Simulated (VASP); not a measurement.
# YTl4 (P4mm) in VASP: single point with PBE

Aim: the single point of YTl4 with PBE.

All numbers are computed with VASP 6.6.1; they aren't measurements. Logs are shortened: lines on timing, memory, paths and dates and some standing lists are left out, and cuts for length are marked.

## 1. The cell of the first run

It takes space group P4mm (No. 99, tetragonal). Conventional cell: a = 4.930 Å, b = 4.930 Å, c = 6.805 Å, α = 90.00°, β = 90.00°, γ = 90.00°. Within 4.0 Å of Y (site symmetry 4mm) lie 10 Tl at 3.04 to 3.93 Å. Tl (site symmetry 4mm) has 16 Tl at 3.69 to 4.93 Å and 4 Y at 3.93 Å within 5.0 Å. Tl (site symmetry 2mm) has 2 Y at 3.06 Å and 8 Tl at 3.14 to 4.01 Å within 4.1 Å. Within 4.0 Å of Tl (site symmetry 4mm) lie 2 Y at 3.04 to 3.76 Å and 8 Tl at 3.14 to 3.69 Å.

The cell was generated, and may not be a known phase.

## 2. Single point, PBE

Contents of INCAR:

```
SYSTEM = YTl4
  PREC = Accurate
  ENCUT = 500
  EDIFF = 1E-6
  ISMEAR = 0
  SIGMA = 0.1
  LREAL = .False.
  LASPH = .True.
  NELM = 120
  ALGO = Normal
  ISIF = 2
  LWAVE = .False.
  LCHARG = .False.
  GGA = PE
  NBANDS = 40
  GGA_COMPAT = .False.
```

Contents of KPOINTS:

```
Automatic mesh
0
Gamma
  4 4 4
  0 0 0
```

Contents of POSCAR:

```
YTl4
1.0
    4.9298492873      0.0000000000      0.0000000000
    0.0000000000      4.9298492873      0.0000000000
    0.0000000000      0.0000000000      6.8045831161
Y Tl
1 4
Direct
    0.5000000000      0.5000000000      0.4648620469
    0.0000000000      0.0000000000      0.1967474480
    0.5000000000      0.0000000000      0.7321726377
    0.0000000000      0.5000000000      0.7321726377
    0.5000000000      0.5000000000      0.0178512797
```

Potentials or basis: VASP PAW PBE potentials, release 64 (Y_sv, Tl_d).

Started as:

```
> cat potpaw_PBE.64/Y_sv/POTCAR potpaw_PBE.64/Tl_d/POTCAR > POTCAR
> mpirun -np 1 vasp_std > vasp.out
```

OUTCAR:

```text
SYSTEM = YTl4
   PREC = Accurate
   ENCUT = 500
   EDIFF = 1E-6
   ISMEAR = 0
   LREAL = .False.
   LASPH = .True.
   NELM = 120
   ISIF = 2
   GGA = PE

 ion  position               nearest neighbor table
   1  0.500  0.500  0.465-   5 3.04   4 3.06   3 3.06   3 3.06   4 3.06   5 3.76   2 3.93   2 3.93
                             2 3.93   2 3.93
   2  0.000  0.000  0.197-   5 3.69   5 3.69   5 3.69   5 3.69   1 3.93   1 3.93   1 3.93   1 3.93
                             3 4.01   4 4.01   3 4.01   4 4.01
   3  0.500  0.000  0.732-   1 3.06   1 3.06   5 3.14   5 3.14   4 3.49   4 3.49   4 3.49   4 3.49
                             2 4.01   2 4.01
   4  0.000  0.500  0.732-   1 3.06   1 3.06   5 3.14   5 3.14   3 3.49   3 3.49   3 3.49   3 3.49
                             2 4.01   2 4.01
   5  0.500  0.500  0.018-   1 3.04   3 3.14   4 3.14   3 3.14   4 3.14   2 3.69   2 3.69   2 3.69
                             2 3.69   1 3.76

  LATTYP: Found a simple tetragonal cell.
 ALAT       =     4.9298492873
 C/A-ratio  =     1.3802821789

  Lattice vectors:

 A1 = (   4.9298492873,   0.0000000000,   0.0000000000)
 A2 = (   0.0000000000,   4.9298492873,   0.0000000000)
 A3 = (   0.0000000000,   0.0000000000,   6.8045831161)

Analysis of symmetry for initial positions (statically):
=====================================================================
 Subroutine PRICEL returns:
 Original cell was already a primitive cell.

 Routine SETGRP: Setting up the symmetry group for a
 simple tetragonal supercell.

 Subroutine GETGRP returns: Found  8 space group operations
 (whereof  8 operations were pure point group operations)
 out of a pool of 16 trial point group operations.

The static configuration has the point symmetry C_4v.

Analysis of symmetry for dynamics (positions and initial velocities):
=====================================================================
 Subroutine PRICEL returns:
 Original cell was already a primitive cell.

 Routine SETGRP: Setting up the symmetry group for a
 simple tetragonal supercell.

 Subroutine GETGRP returns: Found  8 space group operations
 (whereof  8 operations were pure point group operations)
 out of a pool of 16 trial point group operations.

The dynamic configuration has the point symmetry C_4v.

 Subroutine INISYM returns: Found  8 space group operations
 (whereof  8 operations are pure point group operations),
 and found     1 'primitive' translations
[... 93 lines left out ...]
   NELM   =    120;   NELMIN=  2; NELMDL= -5     # of ELM steps
   EDIFF  = 0.1E-05   stopping-criterion for ELM
   LREAL  =      F    real-space projection
   EDIFFG = 0.1E-04   stopping-criterion for IOM
   NSW    =      0    number of steps for IOM
   IBRION =     -1    ionic relax: 0-MD 1-quasi-New 2-CG
   NFREE  =      0    steps in history (QN), initial steepest desc. (CG)
   ISIF   =      2    stress and relaxation
   ISYM   =      2    0-nonsym 1-usesym 2-fastsym
   POTIM  = 0.5000    time-step for ionic-motion
   TEBEG  =    0.0;   TEEND  =   0.0 temperature during run
   PSTRESS=    0.0 pullay stress
   NELECT =      63.0000    total number of electrons
   NUPDOWN=      -1.0000    fix difference up-down
   EMIN   =  10.00;   EMAX   =-10.00  energy-range for DOS
   EFERMI =   0.00;   METHOD = LEGACY
   ISMEAR =     0;   SIGMA  =   0.10  broadening in eV -4-tet -1-fermi 0-gaus
   EFERMI_NEDOS =   21; number of points for ismear=-14 and -15
   IALGO  =     38    algorithm
   IMIX   =      4    mixing-type and parameters
     AMIX     =   0.40;   BMIX     =  1.00
     AMIX_MAG =   1.60;   BMIX_MAG =  1.00
  volume/ion in A,a.u.               =      33.07       223.20
  Fermi-wavevector in a.u.,A,eV,Ry     =   1.186767  2.242664 19.162657  1.408416
  Thomas-Fermi vector in A             =   2.322933
   LORBIT       =      0    0 simple, 1 ext, 2 COOP (PROOUT), +10 PAW based schemes
   GGA     = PE    functional components
   LHFCALC =     F    Hartree Fock is set to
   AEXX    =    0.0000 exact exchange contribution
   IVDW    =     0    specifies the selected vdW correction
   LEPSILON=     F    determine dielectric tensor
   LRPA    =     F    only Hartree local field effects (RPA)
 non-spin polarized calculation
 Gauss-broadening in eV      SIGMA  =   0.10
  energy-cutoff  :      500.00
  volume of cell :      165.37
 maximum number of plane-waves:      4256
 NGX is ok and might be reduce to    36

 number of electron      62.9999972 magnetization

 Free energy of the ion-electron system (eV)
  ---------------------------------------------------
  ext. energy  EPLUGINS =         0.00000000
  ---------------------------------------------------
  free energy    TOTEN  =       -15.05832028 eV

  energy without entropy =      -15.05001764  energy(sigma->0) =      -15.05416896

 E-fermi :   4.8340     XC(G=0):  -9.3711

 val. band max:        4.7403281180   @ k =   0.5000   0.2500   0.0000
 cond. band min:       4.8613377654   @ k =   0.2500   0.0000   0.5000
 fundamental gap:      0.1210096474
 Fermi energy:         4.8340062626

 k-point     1 :       0.0000    0.0000    0.0000
  band No.  band energies     occupation
      1     -38.7232      2.00000
      2     -18.7433      2.00000
      3     -18.7433      2.00000
      4     -18.6790      2.00000
      5      -7.1245      2.00000
      6      -7.0683      2.00000
[... 763 lines left out ...]
     39       9.3997      0.00000
     40       9.4155      0.00000

------------------------ aborting loop because EDIFF is reached ----------------------------------------

  FORCE on cell =-STRESS in cart. coord.  units (eV):
  Direction    XX          YY          ZZ          XY          YZ          ZX
  --------------------------------------------------------------------------------------
  -------------------------------------------------------------------------------------
  Total       -0.0167519     -0.0167519      0.2684086      0.0000000     -0.0000000      0.0000000
  in kB       -0.1622952     -0.1622952      2.6003887      0.0000000     -0.0000000      0.0000000
  external PRESSURE =       0.7585994 kB  Pullay stress =       0.0000000 kB

 VOLUME and BASIS-vectors are now :
 -----------------------------------------------------------------------------
  energy-cutoff  :      500.00
  volume of cell :      165.37
      direct lattice vectors                 reciprocal lattice vectors
     4.929849287  0.000000000  0.000000000     0.202845958  0.000000000  0.000000000
     0.000000000  4.929849287  0.000000000     0.000000000  0.202845958  0.000000000
     0.000000000  0.000000000  6.804583116     0.000000000  0.000000000  0.146959774

 POSITION                                       TOTAL-FORCE (eV/Angst)
 -----------------------------------------------------------------------------------
      2.46492      2.46492      3.16319        -0.000000      0.000000     -0.289169
      0.00000      0.00000      1.33878         0.000000      0.000000      0.064214
      2.46492      0.00000      4.98213         0.000000      0.000000     -0.015080
      0.00000      2.46492      4.98213        -0.000000     -0.000000     -0.015080
      2.46492      2.46492      0.12147         0.000000      0.000000      0.255114
 -----------------------------------------------------------------------------------
    total drift:                                0.000000      0.000000      0.000233

  FREE ENERGIE OF THE ION-ELECTRON SYSTEM (eV)
  ---------------------------------------------------
  free  energy   TOTEN  =       -15.0583202803 eV

  energy  without entropy=      -15.0500176391  energy(sigma->0) =      -15.05416896
```

OSZICAR:

```text
N       E                     dE             d eps       ncg     rms          rms(c)
DAV:   1     0.358581829995E+03    0.35858E+03   -0.31990E+04  1440   0.142E+03
DAV:   2    -0.151412193027E+01   -0.36010E+03   -0.34958E+03  1592   0.338E+02
DAV:   3    -0.150926260401E+02   -0.13579E+02   -0.13361E+02  2008   0.496E+01
DAV:   4    -0.157540662607E+02   -0.66144E+00   -0.65830E+00  2008   0.700E+00
DAV:   5    -0.157642602991E+02   -0.10194E-01   -0.10191E-01  1736   0.877E-01    0.213E+01
DAV:   6    -0.151413579453E+02    0.62290E+00   -0.92790E-01  1624   0.430E+00    0.136E+01
DAV:   7    -0.150744639749E+02    0.66894E-01   -0.90489E-01  1776   0.432E+00    0.278E+00
DAV:   8    -0.150596713102E+02    0.14793E-01   -0.97014E-02  1592   0.159E+00    0.508E-01
DAV:   9    -0.150583989641E+02    0.12723E-02   -0.13464E-02  1680   0.492E-01    0.137E-01
DAV:  10    -0.150583308017E+02    0.68162E-04   -0.10419E-03  1880   0.144E-01    0.491E-02
DAV:  11    -0.150583160117E+02    0.14790E-04   -0.13578E-04  1792   0.589E-02    0.162E-02
DAV:  12    -0.150583184846E+02   -0.24729E-05   -0.19405E-05  1616   0.193E-02    0.870E-03
DAV:  13    -0.150583201359E+02   -0.16513E-05   -0.14595E-06  1160   0.657E-03    0.291E-03
DAV:  14    -0.150583202803E+02   -0.14437E-06   -0.26350E-07   920   0.285E-03
   1 F= -.15058320E+02 E0= -.15054169E+02  d E =-.830264E-02
```

Wall time 81 s (1 thread of Intel Xeon 8481C, shared host); peak memory 0.3 GiB.

What came out:

| Property | Result |
| --- | --- |
| Free energy | -15.0583 eV |
| Pressure | 0.1 GPa |
| Largest force | 0.289 eV/Å |
| Band gap on the k mesh | zero (an odd number of electrons rules out a gap without spin polarisation) |

Forces in eV/Å, atoms in the order of the input:
```
Y    0.000  0.000 -0.289
Tl   0.000  0.000  0.064
Tl   0.000  0.000 -0.015
Tl   0.000  0.000 -0.015
Tl   0.000  0.000  0.255
```

Stress tensor (GPa, compression positive):
```
-0.02  0.00  0.00
 0.00 -0.02  0.00
 0.00  0.00  0.26
```

Levels at points of the mesh, in eV from the Fermi level:
| k point | band 29 | band 30 | band 31 | band 32 | band 33 | band 34 |
| --- | --- | --- | --- | --- | --- | --- |
| (0.00, 0.00, 0.00) | -1.41 | -1.19 | -1.19 | 0.49 | 0.49 | 0.71 |
| (0.50, 0.00, 0.00) | -1.44 | -1.10 | 0.04 | 0.24 | 0.84 | 1.33 |
| (0.50, 0.50, 0.00) | -1.38 | -1.38 | -1.36 | -1.35 | 0.48 | 0.59 |
| (0.00, 0.00, 0.50) | -1.45 | -1.45 | -0.81 | 0.46 | 1.19 | 1.19 |
| (0.50, 0.00, 0.50) | -0.85 | -0.46 | -0.22 | 0.21 | 0.51 | 0.74 |
| (0.50, 0.50, 0.50) | -2.72 | -2.31 | -1.85 | -1.85 | 1.30 | 1.30 |

Caveat: spin-orbit coupling is left out, which moves the levels of the heavy elements.

The gap in the log of VASP goes by the Fermi energy; the results here count the filled bands.